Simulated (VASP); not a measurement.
Runs of VASP 6.6.1 on I. The structure is that of space group Fmmm (No. 69), or close to it. The cells are those of the table. 

```csv
task,level,cell,cutoff (eV),gap on the mesh (eV),pressure (GPa),relaxed volume (Å³/atom)
single point,PBEsol,"a = 4.358, b = 4.306, c = 3.177 Å, angles 69.4, 67.6, 43.0°, 1 atom",500,none,0.0,-
relaxation of cell and atoms,PBEsol+D3(BJ),"relaxed from a = 4.570, b = 4.482, c = 3.225 Å, angles 70.6, 67.7, 41.7°, 1 atom",500,none,0.0,34.06
single point,r2SCAN+D4,"a = 4.433, b = 4.369, c = 3.218 Å, angles 69.6, 67.5, 42.9°, 1 atom",550,none,-0.1,-
single point,PBEsol+D3(BJ),"a = 4.128, b = 4.076, c = 3.143 Å, angles 68.4, 66.6, 45.1°, 1 atom",500,none,0.0,-
relaxation of cell and atoms,PBEsol,"relaxed from a = 4.570, b = 4.482, c = 3.225 Å, angles 70.6, 67.7, 41.7°, 1 atom",500,none,0.0,(a)
```

Alike in all rows: potentials or basis VASP PAW PBE potentials, release 64 (I); no spin polarisation; k mesh 11 × 11 × 11; smearing gaussian 0.05 eV.

Task: Estimate the missing entries.

Result: (a) 37.37.

Caveats: the PAW data sets were made with another functional, which shifts forces and pressure a little; spin-orbit coupling is left out, which moves the levels of the heavy elements; an odd number of electrons without spin polarisation forces a metal; a magnetic or distorted state may lie lower; the volume moved by over 15 % at a fixed basis, so the end points are rough (at least some runs).

A k mesh can miss the band edges, and the runs leave out spin-orbit coupling on I.

A gap of «none» marks levels without a gap at the run's occupations.

Wall times: PBEsol+D3(BJ) single point, 59 s; PBEsol single point, 67 s; PBEsol cell relaxation, 6.2 min; PBEsol+D3(BJ) cell relaxation, 8.6 min; r2SCAN+D4 single point, 8.7 min. They ran on one MPI rank of AMD EPYC 7R43 (Zen 3). Launch command: `mpirun -np 1 vasp_std > vasp.out`. The times give a sense of scale, and aren't a controlled comparison. The hosts were shared, so the times are rough.
